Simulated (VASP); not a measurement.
# PtSO (P3m1) in VASP: further runs

The runs below take PtSO through single point, relaxation of cell and atoms, with PBE.

All numbers are computed with VASP 6.6.1; they aren't measurements. Logs are shortened: lines on timing, memory, paths and dates and some standing lists are left out, and cuts for length are marked.

### Step 1. The cell of the first run

It takes space group P3m1 (No. 156, trigonal). Conventional cell: a = 3.377 Å, b = 3.377 Å, c = 4.874 Å, α = 90.00°, β = 90.00°, γ = 120.00°. Within 2.9 Å of Pt (site symmetry 3m) lie 3 O at 2.19 Å and 3 S at 2.29 Å. S (site symmetry 3m) has 3 Pt at 2.29 Å and 3 O at 2.93 Å within 3.0 Å. Within 2.9 Å of O (site symmetry 3m) lie 3 Pt at 2.19 Å.

### Step 2. Single point, PBE

Input file INCAR:

```
SYSTEM = PtSO
PREC = Accurate ; ENCUT = 520
EDIFF = 1E-7 ; ISMEAR = 0
SIGMA = 0.02 ; LREAL = .FALSE.
LASPH = .TRUE. ; NELM = 100
ALGO = Normal ; ISIF = 2
LWAVE = .FALSE. ; LCHARG = .FALSE.
GGA = PE ; NBANDS = 18
```

Input file KPOINTS:

```
regular mesh
0
G
  9 9 6
  0 0 0
```

Input file POSCAR:

```
PtSO
1.0
    3.3772675703      0.0000000000      0.0000000000
   -1.6886337851      2.9247995113      0.0000000000
    0.0000000000      0.0000000000      4.8740203307
Pt S O
1 1 1
Direct
    0.3333333333      0.6666666667     -0.0140292139
    0.6666666667      0.3333333333      0.2318159692
    0.0000000000      0.0000000000      0.7822132447
```

Potentials or basis: VASP PAW PBE potentials, release 64 (Pt, S, O).

On the command line:

```sh
> cat potpaw_PBE.64/Pt/POTCAR potpaw_PBE.64/S/POTCAR potpaw_PBE.64/O/POTCAR > POTCAR
> mpirun -np 1 vasp_std > vasp.out
```

OUTCAR:

```text
SYSTEM = PtSO
   PREC = Accurate
   ENCUT = 520
   EDIFF = 1E-7
   ISMEAR = 0
   LREAL = .FALSE.
   LASPH = .TRUE.
   NELM = 100
   ISIF = 2
   GGA = PE

 ion  position               nearest neighbor table
   1  0.333  0.667  0.986-   3 2.19   3 2.19   3 2.19   2 2.29   2 2.29   2 2.29
   2  0.667  0.333  0.232-   1 2.29   1 2.29   1 2.29
   3  0.000  0.000  0.782-   1 2.19   1 2.19   1 2.19

  LATTYP: Found a hexagonal cell.
 ALAT       =     3.3772675703
 C/A-ratio  =     1.4431845358

  Lattice vectors:

 A1 = (   3.3772675703,   0.0000000000,   0.0000000000)
 A2 = (  -1.6886337851,   2.9247995113,   0.0000000000)
 A3 = (   0.0000000000,   0.0000000000,   4.8740203307)

Analysis of symmetry for initial positions (statically):
=====================================================================
 Subroutine PRICEL returns:
 Original cell was already a primitive cell.

 Routine SETGRP: Setting up the symmetry group for a
 hexagonal supercell.

 Subroutine GETGRP returns: Found  6 space group operations
 (whereof  6 operations were pure point group operations)
 out of a pool of 24 trial point group operations.

The static configuration has the point symmetry C_3v.

Analysis of symmetry for dynamics (positions and initial velocities):
=====================================================================
 Subroutine PRICEL returns:
 Original cell was already a primitive cell.

 Routine SETGRP: Setting up the symmetry group for a
 hexagonal supercell.

 Subroutine GETGRP returns: Found  6 space group operations
 (whereof  6 operations were pure point group operations)
 out of a pool of 24 trial point group operations.

The dynamic configuration has the point symmetry C_3v.

 Subroutine INISYM returns: Found  6 space group operations
 (whereof  6 operations are pure point group operations),
 and found     1 'primitive' translations

----------------------------------------------------------------------------------------

                                     Primitive cell

  volume of cell :      48.1447

  direct lattice vectors                    reciprocal lattice vectors
     3.377267570  0.000000000  0.000000000     0.296097357  0.170951889  0.000000000
[... 79 lines left out ...]
   PREC   = accura    normal or accurate (medium, high low for compatibility)
   ISTART =      0    job   : 0-new  1-cont  2-samecut
   ICHARG =      2    charge: 1-file 2-atom 10-const
   ISPIN  =      1    spin polarized calculation?
   LNONCOLLINEAR =      F non collinear calculations
   LSORBIT =      F    spin-orbit coupling
   LASPH  =      T    aspherical Exc in radial PAW
   ENCUT  =  520.0 eV  38.22 Ry    6.18 a.u.   6.28  6.28  9.06*2*pi/ulx,y,z
   NELM   =    100;   NELMIN=  2; NELMDL= -5     # of ELM steps
   EDIFF  = 0.1E-06   stopping-criterion for ELM
   LREAL  =      F    real-space projection
   EDIFFG = 0.1E-05   stopping-criterion for IOM
   NSW    =      0    number of steps for IOM
   IBRION =     -1    ionic relax: 0-MD 1-quasi-New 2-CG
   NFREE  =      0    steps in history (QN), initial steepest desc. (CG)
   ISIF   =      2    stress and relaxation
   ISYM   =      2    0-nonsym 1-usesym 2-fastsym
   POTIM  = 0.5000    time-step for ionic-motion
   TEBEG  =    0.0;   TEEND  =   0.0 temperature during run
   PSTRESS=    0.0 pullay stress
   NELECT =      22.0000    total number of electrons
   NUPDOWN=      -1.0000    fix difference up-down
   EMIN   =  10.00;   EMAX   =-10.00  energy-range for DOS
   EFERMI =   0.00;   METHOD = LEGACY
   ISMEAR =     0;   SIGMA  =   0.02  broadening in eV -4-tet -1-fermi 0-gaus
   EFERMI_NEDOS =   21; number of points for ismear=-14 and -15
   IALGO  =     38    algorithm
   IMIX   =      4    mixing-type and parameters
     AMIX     =   0.40;   BMIX     =  1.00
     AMIX_MAG =   1.60;   BMIX_MAG =  1.00
  volume/ion in A,a.u.               =      16.05       108.30
  Fermi-wavevector in a.u.,A,eV,Ry     =   1.260955  2.382859 21.633349  1.590006
  Thomas-Fermi vector in A             =   2.394438
   LORBIT       =      0    0 simple, 1 ext, 2 COOP (PROOUT), +10 PAW based schemes
   GGA     = PE    functional components
   LHFCALC =     F    Hartree Fock is set to
   AEXX    =    0.0000 exact exchange contribution
   IVDW    =     0    specifies the selected vdW correction
   LEPSILON=     F    determine dielectric tensor
   LRPA    =     F    only Hartree local field effects (RPA)
 non-spin polarized calculation
 Gauss-broadening in eV      SIGMA  =   0.02
  energy-cutoff  :      520.00
  volume of cell :       48.14
 maximum number of plane-waves:      1314
 NGX is ok and might be reduce to    28
   NGX = 13   NGY = 13   NGZ = 19

 number of electron      21.9999996 magnetization

 Free energy of the ion-electron system (eV)
  ---------------------------------------------------
  ext. energy  EPLUGINS =         0.00000000
  ---------------------------------------------------
  free energy    TOTEN  =       -16.27949244 eV

  energy without entropy =      -16.27949244  energy(sigma->0) =      -16.27949244

 E-fermi :   5.0915     XC(G=0): -10.4653

 val. band max:        4.9179187192   @ k =   0.1111   0.1111   0.5000
 cond. band min:       5.8423058415   @ k =   0.3333   0.3333   0.0000
 fundamental gap:      0.9243871223
 Fermi energy:         5.0915194652

 k-point     1 :       0.0000    0.0000    0.0000
  band No.  band energies     occupation
      1     -12.6675      2.00000
      2      -8.8298      2.00000
      3      -1.3503      2.00000
      4      -1.3503      2.00000
      5      -1.2616      2.00000
      6       1.8880      2.00000
[... 481 lines left out ...]
      5      -0.3007      2.00000
      6       0.4796      2.00000
[... 10 lines left out ...]
     17      15.6448      0.00000
     18      17.0002      0.00000

 [... further k-points ...]
[... 5 lines left out ...]
  --------------------------------------------------------------------------------------
  -------------------------------------------------------------------------------------
  Total       -0.0761254     -0.0761254     -0.0609430     -0.0000000     -0.0000000      0.0000000
  in kB       -2.5333269     -2.5333269     -2.0280833     -0.0000000     -0.0000000      0.0000000
  external PRESSURE =      -2.3649123 kB  Pullay stress =       0.0000000 kB

 VOLUME and BASIS-vectors are now :
 -----------------------------------------------------------------------------
  energy-cutoff  :      520.00
  volume of cell :       48.14
      direct lattice vectors                 reciprocal lattice vectors
     3.377267570  0.000000000  0.000000000     0.296097357  0.170951889  0.000000000
    -1.688633785  2.924799511  0.000000000     0.000000000  0.341903777  0.000000000
     0.000000000  0.000000000  4.874020331     0.000000000  0.000000000  0.205169436

 POSITION                                       TOTAL-FORCE (eV/Angst)
 -----------------------------------------------------------------------------------
     -0.00000      1.94987      4.80564         0.000000     -0.000000      0.035873
      1.68863      0.97493      1.12988        -0.000000      0.000000     -0.025955
      0.00000      0.00000      3.81252         0.000000     -0.000000     -0.009918
 -----------------------------------------------------------------------------------
    total drift:                               -0.000000     -0.000000      0.000296

  FREE ENERGIE OF THE ION-ELECTRON SYSTEM (eV)
  ---------------------------------------------------
  free  energy   TOTEN  =       -16.2794924367 eV

  energy  without entropy=      -16.2794924367  energy(sigma->0) =      -16.27949244
```

stdout:

```text
POSCAR found type information on POSCAR PtS O
 POSCAR found :  3 types and       3 ions
 scaLAPACK will be used
 LDA part: xc-table for (Slater+PW92), standard interpolation
 POSCAR, INCAR and KPOINTS ok, starting setup
 FFT: planning ... GRIDC
 FFT: planning ... GRID_SOFT
 FFT: planning ... GRID
 WAVECAR not read
 entering main loop
```

Wall time 49 s (1 thread of Intel Xeon Platinum 8259CL at 2.50GHz (Skylake/Cascade Lake), shared host); peak memory 0.21 GiB.

Results:

```yaml
Free_energy: -16.2795 eV
Pressure: -0.2 GPa
Largest_force: 0.036 eV/Å
Band_gap_on_the_k_mesh: 0.92 eV, indirect (least direct gap 1.50 eV)
```

Forces in eV/Å, atoms in the order of the input:
```
Pt   0.000  0.000  0.036
S    0.000  0.000 -0.026
O    0.000  0.000 -0.010
```

Levels at points of the mesh, in eV from the valence-band top:
```
           k point  band 8  band 9  band 10  band 11  band 12  band 13  band 14  band 15
(0.00, 0.00, 0.00)   -1.17   -1.17    -0.85    -0.49     3.01     3.01     4.45     7.06
(0.00, 0.00, 0.50)   -2.38   -1.28    -1.28    -0.44     3.21     3.21     6.84     7.38
```

Caveat: spin-orbit coupling is left out, which moves the levels of the heavy elements.

### Step 3. Relaxation of cell and atoms, PBE

This run uses another cell than the first one, of 15.78 Å³/atom, 0.983 times its volume.

Input file INCAR:

```
SYSTEM = PtSO
ALGO = Normal
EDIFF = 1E-7
EDIFFG = -0.005
ENCUT = 600
GGA = PE
IBRION = 2
ISIF = 3
ISMEAR = 0
LASPH = .TRUE.
LCHARG = .FALSE.
LREAL = .FALSE.
LWAVE = .FALSE.
NELM = 100
NSW = 100
PREC = Accurate
SIGMA = 0.02
```

Input file KPOINTS:

```
k-points
0
G
  9 9 6
  0 0 0
```

Input file POSCAR:

```
PtSO
1.0
    3.3753290807      0.0000000000      0.0000000000
   -1.6876645403      2.9231207301      0.0000000000
    0.0000000000      0.0000000000      4.7969839622
Pt S O
1 1 1
Direct
    0.3333333333      0.6666666667     -0.0142263230
    0.6666666667      0.3333333333      0.2359810192
    0.0000000000      0.0000000000      0.7782453038
```

Potentials or basis: VASP PAW PBE potentials, release 64 (Pt, S, O).

On the command line:

```sh
> cat potpaw_PBE.64/Pt/POTCAR potpaw_PBE.64/S/POTCAR potpaw_PBE.64/O/POTCAR > POTCAR
> mpirun -np 1 vasp_std > vasp.out
```

It took 7.5 min on 1 thread of Intel Xeon Platinum 8259CL at 2.50GHz (Skylake/Cascade Lake), shared host; peak memory 0.24 GiB.

The run converged. Its results:

```yaml
Free_energy: -16.2807 eV
Relaxed_volume: 15.86 Å³/atom
Relaxed_cell: a = 3.375 Å, b = 3.375 Å, c = 4.823 Å, α = 90.00°, β = 90.00°, γ = 120.00°
Space_group_after_relaxing_to_0.05_Å: P3m1 (No. 156)
Energy_gained_by_relaxing: 0.0 meV/atom
Ionic_steps: 23
Pressure_after_relaxing: 0.0 GPa
Band_gap_on_the_k_mesh: 0.91 eV, indirect (least direct gap 1.50 eV)
```

The path:
```csv
step,energy change (eV),largest force (eV/Å),pressure (GPa),volume (Å³)
1,0.0000,0.0396,-0.06,47.33
2,0.0000,0.0407,0.21,47.29
3,0.0000,0.0061,0.07,47.31
4,0.0000,0.0074,0.07,47.31
5,-0.0001,0.0133,-0.01,47.34
6,-0.0001,0.0141,-0.01,47.35
7,-0.0001,0.0095,-0.02,47.36
8,-0.0001,0.0071,-0.02,47.40
9,-0.0001,0.0051,0.06,47.41
10,-0.0001,0.0068,0.07,47.41
11,-0.0001,0.0067,0.07,47.42
12,-0.0001,0.0069,0.05,47.46
13,-0.0001,0.0133,0.03,47.53
14,-0.0001,0.0147,0.03,47.55
15,-0.0001,0.0106,-0.04,47.59
16,-0.0001,0.0073,-0.02,47.58
17,-0.0001,0.0077,-0.01,47.58
18,-0.0001,0.0089,-0.03,47.58
19,-0.0001,0.0081,-0.03,47.58
20,-0.0001,0.0077,-0.03,47.58
21,-0.0001,0.0061,0.01,47.58
22,-0.0001,0.0063,0.01,47.58
23,-0.0001,0.0007,0.01,47.59
```

Final structure:
```xyz
3
Lattice="3.3754 0.0000 0.0000 -1.6877 2.9232 0.0000 0.0000 0.0000 4.8232" Properties=species:S:1:pos:R:3 pbc="T T T"
Pt    0.0000    1.9488    4.7558
S     1.6877    0.9744    1.1302
O     1.6877    2.9232    3.7604
```

Levels at points of the mesh, in eV from the valence-band top:
```
           k point  band 9  band 10  band 11  band 12  band 13  band 14
(0.00, 0.00, 0.00)   -1.18    -0.86    -0.45     2.99     2.99     4.45
(0.00, 0.00, 0.50)   -1.30    -1.30    -0.45     3.22     3.22     6.90
```

Caveat: spin-orbit coupling is left out, which moves the levels of the heavy elements.
